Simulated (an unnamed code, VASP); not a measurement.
# Na2IBr in VASP and in the unnamed code

File POSCAR:

```
Na2IBr
1.0
    2.1514038901      1.2421136151      7.0174009960
   -2.1514038901      1.2421136151      7.0174009960
    0.0000000000     -2.4842272301      7.0174009960
Br I Na
1 1 2
Direct
    1.0000000000      0.0000000000      0.0000000000
    0.5000000000      0.5000000000      0.5000000000
    0.2562623654      0.2562623654      0.2562623654
    0.7437376346      0.7437376346      0.7437376346
```

File INCAR.step1:

```
SYSTEM = Na2IBr
PREC     = Accurate       ! precision mode
ENCUT    = 520            ! plane-wave cutoff, eV
ISMEAR   = 0              ! smearing method
SIGMA    = 0.01           ! smearing width, eV
LREAL    = .False.        ! projectors in reciprocal space
LASPH    = .True.         ! aspherical terms in the spheres
NELM     = 100            ! most SCF steps
NBANDS   = 22             ! bands
GGA      = PE             ! functional
ALGO     = Normal         ! electronic algorithm
EDIFF    = 1E-4           ! SCF threshold, eV
LWAVE    = .True.         ! write WAVECAR
LCHARG   = .False.        ! write CHGCAR
```

INCAR.step2

```
SYSTEM = Na2IBr
PREC     = Accurate       ! precision mode
ENCUT    = 520            ! plane-wave cutoff, eV
EDIFF    = 1E-7           ! SCF threshold, eV
ISMEAR   = 0              ! smearing method
SIGMA    = 0.01           ! smearing width, eV
LREAL    = .False.        ! projectors in reciprocal space
LASPH    = .True.         ! aspherical terms in the spheres
NELM     = 100            ! most SCF steps
ALGO     = Normal         ! electronic algorithm
ISIF     = 2              ! what is computed and relaxed
LWAVE    = .False.        ! write WAVECAR
LCHARG   = .False.        ! write CHGCAR
METAGGA  = R2SCAN         ! meta-GGA
LMIXTAU  = .True.       
NBANDS   = 22             ! bands
ISTART   = 1
```

File KPOINTS:

```
Automatic mesh
0
Gamma
  6 6 6
  0 0 0
```

Input for the unnamed code:

```yaml
crystal:
  lattice:
    - [2.1514038901, 1.2421136151, 7.017400996]
    - [-2.1514038901, 1.2421136151, 7.017400996]
    - [0.0, -2.4842272301, 7.017400996]
  atoms:
    - { symbol: Br, position: [1.0, 0.0, 0.0] }
    - { symbol: I, position: [0.5, 0.5, 0.5] }
    - { symbol: Na, position: [0.2562623654, 0.2562623654, 0.2562623654] }
    - { symbol: Na, position: [0.7437376346, 0.7437376346, 0.7437376346] }
kpoints:
  mp_grid: { grid: [6, 6, 6] }
hamiltonian:
  xc: r2scan
scf:
  occupations: { method: fixed }
  n_extra_bands: 5
output:
  forces: true
  stress: true
  eigenvalues: true
```

Alike in both runs: task single point; functional r2SCAN; k mesh 6 × 6 × 6; no spin polarisation.

```csv
,VASP,unnamed code
version,VASP 6.6.1,unnamed code
potentials or method,"VASP PAW PBE potentials, release 64 (Br, I, Na_pv)","plane waves, PAW"
plane-wave cutoff (eV),520,500
occupations,"gaussian, width 0.01 eV",fixed
valence electrons in the cell,28,42
```

The unnamed code gave:

| Quantity | Value |
| --- | --- |
| gap on the k mesh at the Fermi level (eV) | 4.20 |
| pressure (GPa) | 1.4 |
| rms of the force components (eV/Å) | 0.007 |

Q: What did VASP give for the same quantities?

A: gap on the k mesh at the Fermi level (eV): 4.21; pressure (GPa): 1.3; rms of the force components (eV/Å): 0.008.

VASP's potentials were made for PBE, not for r2SCAN. Atom by atom the forces differ by 0.001 eV/Å (rms over components). VASP's potentials hold 28 valence electrons a cell and the unnamed code's 42, so a difference there can come from the potentials and not from the codes.

Neither program's run includes spin-orbit coupling.

Time and hardware:

- unnamed code: 6.1 s of wall time on 2 threads of an Arm Neoverse V2, started by `dft run input.yaml --threads 2 --pin off --max-ram 2764MiB --backend cpu --events-out ev --progress --plain --runs-dir out`.

Each time is that of a single run on a host shared with other jobs, which can slow it. A time includes anything else that the run computed. The unnamed code was a development build. These times show the scale of the cost.
